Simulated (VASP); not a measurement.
# Rb (C2/c) in VASP: single point with PBEsol

Aim: the single point of Rb with PBEsol.

All numbers are computed with VASP 6.6.1; they aren't measurements. Logs are shortened: lines on timing, memory, paths and dates and some standing lists are left out, and cuts for length are marked.

## Step 1: The cell of the first run

Symmetry: C2/c, No. 15, monoclinic system. The conventional cell has a = 4.687 Å, b = 12.268 Å, c = 6.654 Å, α = 90.00°, β = 110.53°, γ = 90.00°.

## Step 2: Single point, PBEsol

INCAR reads:

```
PREC = Accurate
ENCUT = 520
EDIFF = 1E-6
ISMEAR = -1
SIGMA = 0.1
LREAL = F
LASPH = T
NELM = 100
ALGO = Normal
ISIF = 2
LWAVE = F
LCHARG = F
GGA = PS
NBANDS = 16
ISYM = 0
```

KPOINTS reads:

```
Automatic mesh
0
Gamma
  8 8 5
```

POSCAR reads:

```
Rb
1.0
   -4.3388056294      4.3361598987      2.3435668148
    4.3361598987     -4.3388056294      2.3435668148
    4.4077515633      4.4077515633     -2.3484124754
Rb
2
Direct
    0.9999392007      0.0000607993      0.0000000000
    0.7500607993      0.2499392007      0.5000000000
```

Potentials or basis: VASP PAW PBE potentials, release 64 (Rb_sv).

Command:

```bash
$ cat potpaw_PBE.64/Rb_sv/POTCAR > POTCAR
$ mpirun -np 1 vasp_std > vasp.out
```

OUTCAR:

```text
PREC = Accurate
   ENCUT = 520
   EDIFF = 1E-6
   ISMEAR = -1
   LREAL = F
   LASPH = T
   NELM = 100
   ISIF = 2
   GGA = PS
   ISYM = 0

 ion  position               nearest neighbor table
   1  1.000  0.000  0.000-   2 4.53   2 4.53   2 4.53   2 4.53   2 5.61   2 5.61   2 5.61   2 5.61

   2  0.750  0.250  0.500-   1 4.53   1 4.53   1 4.53   1 4.53   1 5.61   1 5.61   1 5.61   1 5.61

IMPORTANT INFORMATION: All symmetrisations will be switched off!
NOSYMM: (Re-)initialisation of all symmetry stuff for point group C_1.

----------------------------------------------------------------------------------------

                                     Primitive cell

  volume of cell :     179.1685

  direct lattice vectors                    reciprocal lattice vectors
    -4.338805629  4.336159899  2.343566815    -0.000784485  0.114489748  0.213414191
     4.336159899 -4.338805629  2.343566815     0.114489748 -0.000784485  0.213414191
     4.407751563  4.407751563 -2.348412475     0.113470646  0.113470646  0.000128101

  length of vectors
     6.566568539  6.566568539  6.661200255     0.242186158  0.242186158  0.160471777

  position of ions in fractional coordinates (direct lattice)
     0.999939201  0.000060799  0.000000000
     0.750060799  0.249939201  0.500000000

  ion indices of the primitive-cell ions
   primitive index   ion index
                 1           1
                 2           2

----------------------------------------------------------------------------------------

 KPOINTS: Automatic mesh

Automatic generation of k-mesh.
 Grid dimensions read from file:
 generate k-points for:    8    8    5

 Generating k-lattice:

  Cartesian coordinates                     Fractional coordinates (reciprocal lattice)
    -0.000098061  0.014311218  0.026676774     0.125000000  0.000000000  0.000000000
     0.014311218 -0.000098061  0.026676774     0.000000000  0.125000000  0.000000000
     0.022694129  0.022694129  0.000025620     0.000000000  0.000000000  0.200000000

  Length of vectors
     0.030273270  0.030273270  0.032094355

  Shift w.r.t. Gamma in fractional coordinates (k-lattice)
     0.000000000  0.000000000  0.000000000

 Subroutine IBZKPT returns following result:
 ===========================================

 Found    162 irreducible k-points:

 Following reciprocal coordinates:
            Coordinates               Weight
  0.000000  0.000000  0.000000      1.000000
  0.125000  0.000000 -0.000000      2.000000
 -0.000000 -0.125000  0.000000      2.000000
  0.250000  0.000000 -0.000000      2.000000
 -0.000000 -0.250000  0.000000      2.000000
  0.375000 -0.000000  0.000000      2.000000
[... 16 lines left out ...]
  0.375000  0.250000  0.000000      2.000000
 -0.250000 -0.375000  0.000000      2.000000
 [... further k-points ...]
   k-points           NKPTS =    162   k-points in BZ     NKDIM =    162   number of bands    NBANDS=     16
   number of dos      NEDOS =    301   number of ions     NIONS =      2
   total plane-waves  NPLWV = 125000
   dimension x,y,z NGX =    50 NGY =   50 NGZ =   50
   dimension x,y,z NGXF=   100 NGYF=  100 NGZF=  100
   ions per type =               2
   NGX,Y,Z   is equivalent  to a cutoff of  12.66, 12.66, 12.48 a.u.
   NGXF,Y,Z  is equivalent  to a cutoff of  25.32, 25.32, 24.96 a.u.
 SYSTEM =  unknown system
   PREC   = accura    normal or accurate (medium, high low for compatibility)
   ISTART =      0    job   : 0-new  1-cont  2-samecut
   ICHARG =      2    charge: 1-file 2-atom 10-const
   ISPIN  =      1    spin polarized calculation?
   LNONCOLLINEAR =      F non collinear calculations
   LSORBIT =      F    spin-orbit coupling
   LASPH  =      T    aspherical Exc in radial PAW
   ENCUT  =  520.0 eV  38.22 Ry    6.18 a.u.  12.21 12.21 12.39*2*pi/ulx,y,z
   NELM   =    100;   NELMIN=  2; NELMDL= -5     # of ELM steps
   EDIFF  = 0.1E-05   stopping-criterion for ELM
   LREAL  =      F    real-space projection
   EDIFFG = 0.1E-04   stopping-criterion for IOM
   NSW    =      0    number of steps for IOM
   IBRION =     -1    ionic relax: 0-MD 1-quasi-New 2-CG
   NFREE  =      0    steps in history (QN), initial steepest desc. (CG)
   ISIF   =      2    stress and relaxation
   ISYM   =      0    0-nonsym 1-usesym 2-fastsym
   POTIM  = 0.5000    time-step for ionic-motion
   TEBEG  =    0.0;   TEEND  =   0.0 temperature during run
   PSTRESS=    0.0 pullay stress
   NELECT =      18.0000    total number of electrons
   NUPDOWN=      -1.0000    fix difference up-down
   EMIN   =  10.00;   EMAX   =-10.00  energy-range for DOS
   EFERMI =   0.00;   METHOD = LEGACY
   ISMEAR =    -1;   SIGMA  =   0.10  broadening in eV -4-tet -1-fermi 0-gaus
   EFERMI_NEDOS =   21; number of points for ismear=-14 and -15
   IALGO  =     38    algorithm
   IMIX   =      4    mixing-type and parameters
     AMIX     =   0.40;   BMIX     =  1.00
     AMIX_MAG =   1.60;   BMIX_MAG =  1.00
  volume/ion in A,a.u.               =      89.58       604.54
  Fermi-wavevector in a.u.,A,eV,Ry     =   0.761048  1.438171  7.880405  0.579193
  Thomas-Fermi vector in A             =   1.860201
   LORBIT       =      0    0 simple, 1 ext, 2 COOP (PROOUT), +10 PAW based schemes
   GGA     = PS    functional components
   LHFCALC =     F    Hartree Fock is set to
   AEXX    =    0.0000 exact exchange contribution
   IVDW    =     0    specifies the selected vdW correction
   LEPSILON=     F    determine dielectric tensor
   LRPA    =     F    only Hartree local field effects (RPA)
 non-spin polarized calculation
  energy-cutoff  :      520.00
  volume of cell :      179.17
 maximum number of plane-waves:      4849
 NGX is ok and might be reduce to    50

 number of electron      18.0000000 magnetization

 Free energy of the ion-electron system (eV)
  ---------------------------------------------------
  ext. energy  EPLUGINS =         0.00000000
  ---------------------------------------------------
  free energy    TOTEN  =        -1.95782263 eV

  energy without entropy =       -1.89951798  energy(sigma->0) =       -1.92867031

 E-fermi :  -0.0124     XC(G=0):  -5.5558

 val. band max:       -0.0165848107   @ k =  -0.1250  -0.3750   0.2000
 cond. band min:      -0.0044665545   @ k =  -0.2500  -0.2500   0.4000
 fundamental gap:      0.0121182562
 Fermi energy:        -0.0124084089

 k-point     1 :       0.0000    0.0000    0.0000
  band No.  band energies     occupation
      1     -28.9516      2.00000
      2     -28.9397      2.00000
      3     -13.1069      2.00000
      4     -13.1026      2.00000
      5     -12.9849      2.00000
      6     -12.9832      2.00000
[... 8 lines left out ...]
     15       3.0490      0.00000
     16       4.4854      0.00000

 k-point     2 :       0.1250    0.0000   -0.0000
  band No.  band energies     occupation
      1     -28.9507      2.00000
      2     -28.9396      2.00000
      3     -13.1040      2.00000
      4     -13.0973      2.00000
      5     -13.0021      2.00000
      6     -12.9990      2.00000
[... 8 lines left out ...]
     15       3.0594      0.00000
     16       3.6975      0.00000

 k-point     3 :      -0.0000   -0.1250    0.0000
  band No.  band energies     occupation
      1     -28.9507      2.00000
      2     -28.9396      2.00000
      3     -13.1040      2.00000
      4     -13.0973      2.00000
      5     -13.0021      2.00000
      6     -12.9990      2.00000
[... 8 lines left out ...]
     15       3.0594      0.00000
     16       3.6981      0.00000

 k-point     4 :       0.2500    0.0000   -0.0000
  band No.  band energies     occupation
      1     -28.9485      2.00000
      2     -28.9393      2.00000
      3     -13.0999      2.00000
      4     -13.0833      2.00000
      5     -13.0405      2.00000
      6     -13.0319      2.00000
[... 8 lines left out ...]
     15       2.9863      0.00000
     16       3.1909      0.00000

 k-point     5 :      -0.0000   -0.2500    0.0000
  band No.  band energies     occupation
      1     -28.9485      2.00000
      2     -28.9393      2.00000
      3     -13.0999      2.00000
      4     -13.0833      2.00000
      5     -13.0405      2.00000
      6     -13.0319      2.00000
[... 8 lines left out ...]
     15       2.9863      0.00000
     16       3.1909      0.00000

 k-point     6 :       0.3750   -0.0000    0.0000
  band No.  band energies     occupation
      1     -28.9460      2.00000
      2     -28.9392      2.00000
      3     -13.0963      2.00000
      4     -13.0891      2.00000
      5     -13.0756      2.00000
      6     -13.0428      2.00000
[... 8 lines left out ...]
     15       2.8810      0.00000
     16       3.2417      0.00000
[... 267 lines left out ...]
 k-point    21 :      -0.1250    0.1250    0.0000
  band No.  band energies     occupation
      1     -28.9512      2.00000
      2     -28.9402      2.00000
      3     -13.1027      2.00000
      4     -13.0988      2.00000
      5     -12.9945      2.00000
      6     -12.9883      2.00000
[... 8 lines left out ...]
     15       2.9525      0.00000
     16       4.4945      0.00000

 k-point    22 :       0.2500    0.2500    0.0000
  band No.  band energies     occupation
      1     -28.9448      2.00000
      2     -28.9393      2.00000
      3     -13.1082      2.00000
      4     -13.0905      2.00000
      5     -13.0742      2.00000
      6     -13.0609      2.00000
[... 8 lines left out ...]
     15       3.0277      0.00000
     16       3.2324      0.00000

 k-point    23 :       0.3750    0.2500    0.0000
  band No.  band energies     occupation
      1     -28.9443      2.00000
      2     -28.9408      2.00000
      3     -13.1004      2.00000
      4     -13.0812      2.00000
      5     -13.0707      2.00000
      6     -13.0456      2.00000
[... 8 lines left out ...]
     15       3.2189      0.00000
     16       3.6285      0.00000

 k-point    24 :      -0.2500   -0.3750    0.0000
  band No.  band energies     occupation
      1     -28.9443      2.00000
      2     -28.9408      2.00000
      3     -13.1004      2.00000
      4     -13.0812      2.00000
      5     -13.0707      2.00000
      6     -13.0456      2.00000
[... 8 lines left out ...]
     15       3.2189      0.00000
     16       3.6285      0.00000

 [... further k-points ...]
[... 5 lines left out ...]
  --------------------------------------------------------------------------------------
  -------------------------------------------------------------------------------------
  Total        0.0150676      0.0150725      0.0297112      0.0322995      0.0003691      0.0003703
  in kB        0.1347393      0.1347826      0.2656862      0.2888316      0.0033003      0.0033115
  external PRESSURE =       0.1784027 kB  Pullay stress =       0.0000000 kB

 VOLUME and BASIS-vectors are now :
 -----------------------------------------------------------------------------
  energy-cutoff  :      520.00
  volume of cell :      179.17
      direct lattice vectors                 reciprocal lattice vectors
    -4.338805629  4.336159899  2.343566815    -0.000784485  0.114489748  0.213414191
     4.336159899 -4.338805629  2.343566815     0.114489748 -0.000784485  0.213414191
     4.407751563  4.407751563 -2.348412475     0.113470646  0.113470646  0.000128101

 POSITION                                       TOTAL-FORCE (eV/Angst)
 -----------------------------------------------------------------------------------
     -4.33828      4.33563      2.34357         0.000016     -0.000016     -0.000001
      0.03328      4.37182      1.16936        -0.000016      0.000016      0.000001
 -----------------------------------------------------------------------------------
    total drift:                               -0.000000     -0.000000      0.000001

  FREE ENERGIE OF THE ION-ELECTRON SYSTEM (eV)
  ---------------------------------------------------
  free  energy   TOTEN  =        -1.9578226265 eV

  energy  without entropy=       -1.8995179846  energy(sigma->0) =       -1.92867031
```

Wall time 6.4 min (1 thread of Intel Xeon Platinum 8488C (Sapphire Rapids), shared host); peak memory 0.56 GiB.

What came out:

```
Free energy            : -1.9578 eV
Pressure               : 0.0 GPa
Band gap on the k mesh : zero (bands 9 and 10 overlap by 1.40 eV)
```

Caveat: the PAW data sets were made with another functional, which shifts forces and pressure a little.
